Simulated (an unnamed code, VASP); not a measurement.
**One calculation of MgO, two programs**

```
Mg O
1.0
     4.16071    0.00000    0.00000
     0.00000   -4.16071    0.00000
     0.00000    0.00000   -4.16071
Mg O
4 4
Direct
  0.92930 0.07070 0.00000
  0.50000 0.50000 0.00000
  0.50000 0.00000 0.50000
  0.00000 0.50000 0.50000
  0.50000 0.00000 0.00000
  0.00000 0.50000 0.00000
  0.00000 0.00000 0.50000
  0.50000 0.50000 0.50000
```

Alike in both runs: task single point; functional LDA; k mesh 6 × 6 × 6; occupations gaussian, width 0.05 eV; no spin polarisation.

|  | VASP | unnamed code |
| --- | --- | --- |
| version | VASP 6.6.1 | unnamed code |
| potentials or method | VASP PAW LDA potentials, release 64 (Mg, O), cutoff 520 eV | scalar-relativistic, plane waves, PAW |
| valence electrons in the cell | 32 | 64 |

|  | VASP | unnamed code | unnamed code less VASP |
| --- | --- | --- | --- |
| gap on the k mesh at the Fermi level (eV) | 4.98 | 4.99 | +0.003 |
| least direct gap on the mesh (eV) | 4.98 | 4.99 | +0.003 |
| pressure (GPa) | 4.1 | 5.6 | +1.56 |
| traceless stress, the component that is largest in VASP (GPa) | -5.55 | -5.32 | +0.230 |
| rms of the force components (eV/Å) | 1.261 | 1.220 | -0.0409 |

LDA's correlation is that of Perdew and Zunger in VASP and of Perdew and Wang (1992) in the unnamed code. Atom by atom the forces differ by 0.043 eV/Å (rms over components). VASP's potentials hold 32 valence electrons a cell and the unnamed code's 64, so a difference there can come from the potentials and not from the codes.

Run times:

|  | VASP | unnamed code |
| --- | --- | --- |
| wall time | not given | 13 s |
| run on | 1 core | 2 threads |
| processor | Intel Xeon Platinum 8488C (Sapphire Rapids) | Arm Neoverse N1 |
| launch command | `mpirun -np 1 vasp_std > vasp.out` | `dft run input.yaml --threads 2 --pin off --max-ram 4096MiB --backend cpu --events-out ev --progress --plain --runs-dir out` |

Each time is that of a single run on a host shared with other jobs, which can slow it. A run may also have computed things that aren't shown. The unnamed code was a development build.
